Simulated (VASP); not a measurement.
GaMo:

```
Ga Mo
1.0
     3.02856    0.00000    0.00000
     0.00000    3.02856    0.00000
     0.00000    0.00000    4.28278
Ga Mo
1 1
Direct
  0.50000 0.50000 0.50000
  0.00000 0.00000 0.00000
```

The cell was generated, and may not be a known phase.

| Property | Result |
| --- | --- |
| Program | VASP 6.6.1 |
| Task | relaxation of cell and atoms |
| Functional | PBE |
| Potentials or basis | VASP PAW PBE potentials, release 64 (Ga_d, Mo_sv) |
| Cutoff | 600 eV |
| k mesh | 6 × 6 × 5 |
| Occupations | gaussian, width 0.2 eV |
| Spin | no spin polarisation |

At the start: pressure -24.1 GPa; volume 19.64 Å³/atom.

Question: Where does the relaxation end?

Answer: Over 11 steps the energy falls by 421.5 meV/atom and the volume is 15.42 Å³/atom (-21.5 %); space group P4/mmm (No. 123, to 0.1 Å) before and after.

The path:
| step | energy change (eV) | largest force (eV/Å) | pressure (GPa) | volume (Å³) |
| --- | --- | --- | --- | --- |
| 1 | 0.0000 | 0.0000 | -24.07 | 39.28 |
| 2 | 0.1110 | 0.0000 | 61.29 | 24.77 |
| 3 | -0.8218 | 0.0000 | -1.36 | 31.03 |
| 4 | -0.8232 | 0.0000 | -0.24 | 30.82 |
| 5 | -0.8233 | 0.0000 | 0.68 | 30.66 |
| 6 | -0.8342 | 0.0000 | 0.61 | 30.68 |
| 7 | -0.8410 | 0.0000 | 1.19 | 30.67 |
| 8 | -0.8425 | 0.0000 | 0.91 | 30.68 |
| 9 | -0.8425 | 0.0000 | 0.95 | 30.68 |
| 10 | -0.8410 | 0.0000 | -1.83 | 31.19 |
| 11 | -0.8430 | 0.0000 | 0.03 | 30.85 |

Final structure:
```xyz
2
Lattice="2.7237 0.0000 0.0000 0.0000 2.7237 0.0000 0.0000 0.0000 4.1579" Properties=species:S:1:pos:R:3 pbc="T T T"
Ga    1.3618    1.3618    2.0790
Mo    0.0000    0.0000    0.0000
```

Caveat: the volume moved by over 15 % at a fixed basis, so the end points are rough.

Cost: the PBE cell relaxation behind this (2 atoms in its input) took 1.8 min of wall time on one MPI rank of Intel Xeon 8481C. Launch command: `mpirun -np 1 vasp_std > vasp.out`. The host was shared with other jobs, which can slow a run.
